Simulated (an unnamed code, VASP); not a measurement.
**BAs in VASP and in the unnamed code**

Contents of INCAR:

```
ALGO     = Normal         # electronic algorithm
DIPOL    = 0.5 0.5 0.648
EDIFF    = 1E-6           # SCF threshold, eV
ENCUT    = 420            # plane-wave cutoff, eV
GGA      = PS             # functional
GGA_COMPAT= F            
IDIPOL   = 3            
ISIF     = 2              # what is computed and relaxed
ISMEAR   = 0              # smearing method
IVDW     = 12             # dispersion correction
LASPH    = T              # aspherical terms in the spheres
LCHARG   = F              # write CHGCAR
LDIPOL   = T            
LREAL    = F              # projectors in reciprocal space
LWAVE    = F              # write WAVECAR
NBANDS   = 11             # bands
NELM     = 120            # most SCF steps
NELMDL   = -8           
PREC     = Accurate       # precision mode
SIGMA    = 0.04           # smearing width, eV
```

KPOINTS

```
k-points
0
Gamma
  12 12 1
```

POSCAR

```
BAs
1.0
    3.3554740626      0.0000000000      0.0000000000
   -1.6777370313      2.9059257800      0.0000000000
    0.0000000000      0.0000000000     21.5400000000
B As
1 1
Direct
    0.3333333333      0.6666666667      0.6499139098
    0.0000000000      0.0000000000      0.6461528579
```

Input for the unnamed code:

```yaml
crystal:
  lattice:
    - [3.3554740626, 0.0, 0.0]
    - [-1.6777370313, 2.90592578, 0.0]
    - [0.0, 0.0, 21.54]
  atoms:
    - { symbol: B, position: [0.3333333333, 0.6666666667, 0.6499139098] }
    - { symbol: As, position: [0.0, 0.0, 0.6461528579] }
basis:
  ecutwfc: 420
kpoints:
  mp_grid: { grid: [12, 12, 1] }
hamiltonian:
  xc: pbesol
  dispersion: d3bj
  pseudopotentials: { kind: paw, paw: { folder: soft_1 } }
scf:
  occupations: { method: gaussian, width: 0.04 }
  n_extra_bands: 6
  max_iter: 160
output:
  forces: true
  eigenvalues: true
  write_density: true
  write_potential: true
  elf: true
  volumetric_format: npy
efield:
  axis: 3
  dipole_correction: true
```

Alike in both runs: task single point; functional PBEsol; dispersion D3(BJ); k mesh 12 × 12 × 1; occupations gaussian, width 0.04 eV; no spin polarisation.

|  | VASP | unnamed code |
| --- | --- | --- |
| version | VASP 6.6.1 | unnamed code |
| potentials or method | VASP PAW PBE potentials, release 64 (B, As), cutoff 420 eV | scalar-relativistic, plane waves, PAW |
| valence electrons in the cell | 8 | 18 |

```tsv
	VASP	unnamed code	unnamed code less VASP
gap on the k mesh at the Fermi level (eV)	0.74	0.76	+0.012
least direct gap on the mesh (eV)	0.74	0.76	+0.012
rms of the force components (eV/Å)	0.061	0.065	+0.0041
```

VASP's potentials were made for PBE, not for PBEsol, and the unnamed code warns of the same on its side. Atom by atom the forces differ by 0.004 eV/Å (rms over components). VASP's potentials hold 8 valence electrons a cell and the unnamed code's 18, so a difference there can come from the potentials and not from the codes. The unnamed code's warnings: xc potential rough in thin density.

Run times:

- unnamed code: 2.4 s of wall time on 2 threads of an Intel Xeon Platinum 8559C (Emerald Rapids), started by `dft run input.yaml --threads 2 --pin off --max-ram 5120MiB --backend cpu --events-out ev --progress --plain --runs-dir out`.

Each time is that of a single run on a shared host, so it is rough. A time includes anything else that the run computed. The unnamed code was a development build.
